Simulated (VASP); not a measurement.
# Sb (Im-3m) in VASP: electric field gradients with PBE

Aim: the electric field gradients of Sb with PBE.

Program: VASP 6.6.1. These are calculated values, not measurements. Logs are shortened: lines on timing, memory, paths and dates and some standing lists are left out, and cuts for length are marked.

## Step 1: The cell of the first run

Symmetry: Im-3m, No. 229, cubic system. Conventional cell: a = 3.792 Å, b = 3.792 Å, c = 3.792 Å, α = 90.00°, β = 90.00°, γ = 90.00°. Within 4.3 Å of Sb (site symmetry m-3m) lie 14 Sb at 3.28 to 3.79 Å.

This isn't the form of Sb at room conditions, which is rhombohedral.

## Step 2: Electric field gradients, PBE, non-collinear spin, zero start, spin-orbit coupling

The input, INCAR:

```
PREC     = Accurate       # precision mode
ENCUT    = 520            # plane-wave cutoff, eV
EDIFF    = 1E-8           # SCF threshold, eV
ISMEAR   = -1             # smearing method
SIGMA    = 0.05           # smearing width, eV
LREAL    = False          # projectors in reciprocal space
LASPH    = True           # aspherical terms in the spheres
NELM     = 150            # most SCF steps
ALGO     = Normal         # electronic algorithm
ISIF     = 2              # what is computed and relaxed
LWAVE    = False          # write WAVECAR
LCHARG   = False          # write CHGCAR
LNONCOLLINEAR= True           # non-collinear magnetism
MAGMOM   = 0 0 0          # initial moments
LORBIT   = 11             # projections on sites
LSORBIT  = True           # spin-orbit coupling
GGA_COMPAT= False        
LORBMOM  = True         
GGA      = PE             # functional
LEFG     = True         
NBANDS   = 16             # bands
```

The input, KPOINTS:

```
regular mesh
0
Gamma
  17 17 17
```

The input, POSCAR:

```
Sb
1.0
   -1.8959232765      1.8959232765      1.8959232765
    1.8959232765     -1.8959232765      1.8959232765
    1.8959232765      1.8959232765     -1.8959232765
Sb
1
Direct
    0.0000000000      0.0000000000      0.0000000000
```

Potentials or basis: VASP PAW PBE potentials, release 64 (Sb).

The run is started by

```
cat potpaw_PBE.64/Sb/POTCAR > POTCAR
mpirun -np 1 vasp_ncl > vasp.out
```

OUTCAR:

```text
PREC = Accurate
   ENCUT = 520
   EDIFF = 1E-8
   ISMEAR = -1
   LREAL = False
   LASPH = True
   NELM = 150
   ISIF = 2
   LNONCOLLINEAR = True
   LORBIT = 11
   LSORBIT = True
   GGA = PE

 ion  position               nearest neighbor table
   1  0.000  0.000  0.000-

  LATTYP: Found a body centered cubic cell.
 ALAT       =     3.7918465530

  Lattice vectors:

 A1 = (  -1.8959232765,   1.8959232765,   1.8959232765)
 A2 = (   1.8959232765,  -1.8959232765,   1.8959232765)
 A3 = (   1.8959232765,   1.8959232765,  -1.8959232765)

Analysis of symmetry for initial positions (statically):
=====================================================================
 Subroutine PRICEL returns:
 Original cell was already a primitive cell.

 Routine SETGRP: Setting up the symmetry group for a
 body centered cubic supercell.

 Subroutine GETGRP returns: Found 48 space group operations
 (whereof 48 operations were pure point group operations)
 out of a pool of 48 trial point group operations.

The static configuration has the point symmetry O_h .

Analysis of symmetry for dynamics (positions and initial velocities):
=====================================================================
 Subroutine PRICEL returns:
 Original cell was already a primitive cell.

 Routine SETGRP: Setting up the symmetry group for a
 body centered cubic supercell.

 Subroutine GETGRP returns: Found 48 space group operations
 (whereof 48 operations were pure point group operations)
 out of a pool of 48 trial point group operations.

The dynamic configuration has the point symmetry O_h .

Analysis of structural, dynamic, and magnetic symmetry:
=====================================================================
 Subroutine PRICEL returns:
 Original cell was already a primitive cell.

 Routine SETGRP: Setting up the symmetry group for a
 body centered cubic supercell.

 Subroutine GETGRP returns: Found 48 space group operations
 (whereof 48 operations were pure point group operations)
 out of a pool of 48 trial point group operations.

The overall configuration has the point symmetry O_h .

 Subroutine INISYM returns: Found 48 space group operations
 (whereof 48 operations are pure point group operations),
 and found     1 'primitive' translations

----------------------------------------------------------------------------------------

                                     Primitive cell

  volume of cell :      27.2598

  direct lattice vectors                    reciprocal lattice vectors
    -1.895923277  1.895923277  1.895923277     0.000000000  0.263723752  0.263723752
     1.895923277 -1.895923277  1.895923277     0.263723752  0.000000000  0.263723752
     1.895923277  1.895923277 -1.895923277     0.263723752  0.263723752  0.000000000

  length of vectors
     3.283835442  3.283835442  3.283835442     0.372961707  0.372961707  0.372961707

  position of ions in fractional coordinates (direct lattice)
     0.000000000  0.000000000  0.000000000

  ion indices of the primitive-cell ions
   primitive index   ion index
                 1           1

----------------------------------------------------------------------------------------

 KPOINTS: regular mesh

Automatic generation of k-mesh.
 Grid dimensions read from file:
 generate k-points for:   17   17   17

 Generating k-lattice:

  Cartesian coordinates                     Fractional coordinates (reciprocal lattice)
     0.000000000  0.015513162  0.015513162     0.058823529  0.000000000  0.000000000
     0.015513162  0.000000000  0.015513162     0.000000000  0.058823529  0.000000000
     0.015513162  0.015513162  0.000000000     0.000000000  0.000000000  0.058823529

  Length of vectors
     0.021938924  0.021938924  0.021938924

  Shift w.r.t. Gamma in fractional coordinates (k-lattice)
     0.000000000  0.000000000  0.000000000

 Subroutine IBZKPT returns following result:
 ===========================================

 Found    165 irreducible k-points:

 Following reciprocal coordinates:
            Coordinates               Weight
[... 45 lines left out ...]
   EDIFFG = 0.1E-06   stopping-criterion for IOM
   NSW    =      0    number of steps for IOM
   IBRION =     -1    ionic relax: 0-MD 1-quasi-New 2-CG
   NFREE  =      0    steps in history (QN), initial steepest desc. (CG)
   ISIF   =      2    stress and relaxation
   ISYM   =      2    0-nonsym 1-usesym 2-fastsym
   POTIM  = 0.5000    time-step for ionic-motion
   TEBEG  =    0.0;   TEEND  =   0.0 temperature during run
   PSTRESS=    0.0 pullay stress
   NELECT =       5.0000    total number of electrons
   NUPDOWN=      -1.0000    fix difference up-down
   EMIN   =  10.00;   EMAX   =-10.00  energy-range for DOS
   EFERMI =   0.00;   METHOD = LEGACY
   ISMEAR =    -1;   SIGMA  =   0.05  broadening in eV -4-tet -1-fermi 0-gaus
   EFERMI_NEDOS =   21; number of points for ismear=-14 and -15
   IALGO  =     38    algorithm
   IMIX   =      4    mixing-type and parameters
     AMIX     =   0.40;   BMIX     =  1.00
     AMIX_MAG =   1.60;   BMIX_MAG =  1.00
  volume/ion in A,a.u.               =      27.26       183.96
  Fermi-wavevector in a.u.,A,eV,Ry     =   0.930159  1.757747 11.771715  0.865197
  Thomas-Fermi vector in A             =   2.056518
   LORBIT       =     11    0 simple, 1 ext, 2 COOP (PROOUT), +10 PAW based schemes
   GGA     = PE    functional components
   LHFCALC =     F    Hartree Fock is set to
   AEXX    =    0.0000 exact exchange contribution
   IVDW    =     0    specifies the selected vdW correction
   LEPSILON=     F    determine dielectric tensor
   LRPA    =     F    only Hartree local field effects (RPA)
  energy-cutoff  :      520.00
  volume of cell :       27.26
 maximum number of plane-waves:      1486
   NGX = 13   NGY = 13   NGZ = 13

 number of electron       5.0000000 magnetization       0.0000000     -0.0000000      0.0000000

 number of electron       5.0000000 magnetization      -0.0000000     -0.0000000      0.0000000

 number of electron       5.0000000 magnetization      -0.0000000     -0.0000000     -0.0000000

 number of electron       5.0000000 magnetization       0.0000000      0.0000000      0.0000000

 Free energy of the ion-electron system (eV)
  ---------------------------------------------------
  ext. energy  EPLUGINS =         0.00000000
  ---------------------------------------------------
  free energy    TOTEN  =        -3.97446653 eV

  energy without entropy =       -3.96738662  energy(sigma->0) =       -3.97092657

 E-fermi :   8.3049     XC(G=0): -10.1725

 val. band max:        8.2958459204   @ k =   0.2353   0.0000   0.0000
 cond. band min:       8.3245091495   @ k =  -0.4118   0.4118   0.2941
 fundamental gap:      0.0286632292
 Fermi energy:         8.3048592820

 k-point     1 :       0.0000    0.0000    0.0000
  band No.  band energies     occupation
      1      -4.4507      1.00000
      2      -4.4507      1.00000
      3      12.8476      0.00000
      4      12.8476      0.00000
      5      14.0928      0.00000
      6      14.0928      0.00000
[... 433 lines left out ...]
      3       7.1135      1.00000
      4       7.1135      1.00000
      5       9.2513      0.00000
      6       9.2513      0.00000
[... 8 lines left out ...]
     15      20.9251      0.00000
     16      20.9251      0.00000

 [... further k-points ...]
[... 5 lines left out ...]
  --------------------------------------------------------------------------------------
  -------------------------------------------------------------------------------------
  Total        0.0015437      0.0015437      0.0015437      0.0000000      0.0000000     -0.0000000
  in kB        0.0907300      0.0907300      0.0907300      0.0000000      0.0000000     -0.0000000
  external PRESSURE =       0.0907300 kB  Pullay stress =       0.0000000 kB

 VOLUME and BASIS-vectors are now :
 -----------------------------------------------------------------------------
  energy-cutoff  :      520.00
  volume of cell :       27.26
      direct lattice vectors                 reciprocal lattice vectors
    -1.895923277  1.895923277  1.895923277     0.000000000  0.263723752  0.263723752
     1.895923277 -1.895923277  1.895923277     0.263723752  0.000000000  0.263723752
     1.895923277  1.895923277 -1.895923277     0.263723752  0.263723752  0.000000000

 POSITION                                       TOTAL-FORCE (eV/Angst)
 -----------------------------------------------------------------------------------
      0.00000      0.00000      0.00000         0.000000      0.000000      0.000000
 -----------------------------------------------------------------------------------
    total drift:                                0.000000     -0.000000      0.000000

  FREE ENERGIE OF THE ION-ELECTRON SYSTEM (eV)
  ---------------------------------------------------
  free  energy   TOTEN  =        -3.9744665259 eV

  energy  without entropy=       -3.9673866199  energy(sigma->0) =       -3.97092657

 Electric field gradients (V/A^2)
---------------------------------------------------------------------
 ion       V_xx      V_yy      V_zz      V_xy      V_xz      V_yz
---------------------------------------------------------------------
   1       0.000    -0.000     0.000    -0.000    -0.000    -0.000
---------------------------------------------------------------------

 Electric field gradients after diagonalization (V/A^2)
 (convention: |V_zz| > |V_xx| > |V_yy|)
----------------------------------------------------------------------
 ion       V_xx      V_yy      V_zz     asymmetry (V_yy - V_xx)/ V_zz
----------------------------------------------------------------------
   1       0.000     0.000    -0.000       0.000
----------------------------------------------------------------------

           NMR quadrupolar parameters

 Cq : quadrupolar parameter    Cq=e*Q*V_zz/h
 eta: asymmetry parameters     (V_yy - V_xx)/ V_zz
 Q  : nuclear electric quadrupole moment in mb (millibarn)
----------------------------------------------------------------------
 ion       Cq(MHz)       eta       Q (mb)
----------------------------------------------------------------------
   1      -0.000       0.000       1.000
----------------------------------------------------------------------

 orbital moment (x)

 # of ion     p       d       tot
 ----------------------------------------
  1         0.000   0.000   0.000
 ----------------------------------------
            0.000   0.000   0.000

 orbital moment (y)

 # of ion     p       d       tot
 ----------------------------------------
  1        -0.000  -0.000  -0.000
 ----------------------------------------
           -0.000  -0.000  -0.000

 orbital moment (z)

 # of ion     p       d       tot
 ----------------------------------------
  1         0.000   0.000   0.000
 ----------------------------------------
            0.000   0.000   0.000

 Spin-Orbit-Coupling matrix elements

 Ion:    1  E_soc:     -0.1401447
 l=   1
     0.0000000    -0.0231490    -0.0231490
    -0.0231490     0.0000000    -0.0231490
    -0.0231490    -0.0231490     0.0000000
 l=   2
     0.0000000    -0.0000529     0.0000000    -0.0000529    -0.0001555
    -0.0000529     0.0000000    -0.0001166    -0.0000529    -0.0000389
     0.0000000    -0.0001166     0.0000000    -0.0001166     0.0000000
    -0.0000529    -0.0000529    -0.0001166     0.0000000    -0.0000389
    -0.0001555    -0.0000389     0.0000000    -0.0000389     0.0000000
 l=   3
     0.0000000     0.0000000     0.0000000     0.0000000     0.0000000     0.0000000     0.0000000
     0.0000000     0.0000000     0.0000000     0.0000000     0.0000000     0.0000000     0.0000000
     0.0000000     0.0000000     0.0000000     0.0000000     0.0000000     0.0000000     0.0000000
     0.0000000     0.0000000     0.0000000     0.0000000     0.0000000     0.0000000     0.0000000
     0.0000000     0.0000000     0.0000000     0.0000000     0.0000000     0.0000000     0.0000000
     0.0000000     0.0000000     0.0000000     0.0000000     0.0000000     0.0000000     0.0000000
     0.0000000     0.0000000     0.0000000     0.0000000     0.0000000     0.0000000     0.0000000

 total charge

# of ion       s       p       d       tot
------------------------------------------
    1        1.246   1.051   0.037   2.333

 magnetization (x)

# of ion       s       p       d       tot
------------------------------------------
    1        0.000   0.000   0.000   0.000

 magnetization (y)

# of ion       s       p       d       tot
------------------------------------------
    1       -0.000  -0.000  -0.000  -0.000

 magnetization (z)

# of ion       s       p       d       tot
------------------------------------------
    1        0.000  -0.000  -0.000   0.000
```

Run time: 2.7 min. Hardware: 1 thread of Intel Xeon 8259CL, shared host; peak memory 0.26 GiB.

What came out:

| Item | Value |
| --- | --- |
| Free energy | -3.9745 eV |
| Pressure | 0.0 GPa |
| Net moment | 0.00 μB per cell |
| Largest electric field gradient by atom | zero within the noise of the run |
| Valence electrons inside the program's atomic spheres | Sb 2.33 |

Moments on the atoms (μB; x, y, z):
```
Sb  0.00 0.00 0.00
```
